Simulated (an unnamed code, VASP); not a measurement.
**Zn in VASP and in the unnamed code**

```
CELL_PARAMETERS angstrom
2.52259 0.00000 0.00000
0.00000 2.52259 0.00000
0.00000 0.00000 2.52259
ATOMIC_POSITIONS crystal
Zn 0.00000 0.00000 0.00000
```

Alike in both runs: functional LDA; k mesh 12 × 12 × 12; occupations fermi-dirac, width 0.1 eV; no spin polarisation.

The unnamed code relaxed the structure, and its values are those at the end. VASP's run is a single point on that final structure, the one shown.

|  | VASP | unnamed code |
| --- | --- | --- |
| version | VASP 6.6.1 | unnamed code |
| potentials or method | VASP PAW LDA potentials, release 64 (Zn), cutoff 500 eV | plane waves (420 eV) with PAW, scalar-relativistic |
| valence electrons in the cell | 12 | 12 |

```csv
,VASP,unnamed code,unnamed code less VASP
pressure (GPa),0.6,0.0,-0.58
```

LDA's correlation is that of Perdew and Zunger in VASP and of Perdew and Wang (1992) in the unnamed code.

How long it took:

- unnamed code: 2.6 s of wall time on 2 threads of an Intel Xeon Platinum 8375C (Ice Lake).

Each run was timed once on a shared host, so it is rough. The unnamed code's time covers its whole relaxation, of 4 steps. The unnamed code was a development build.
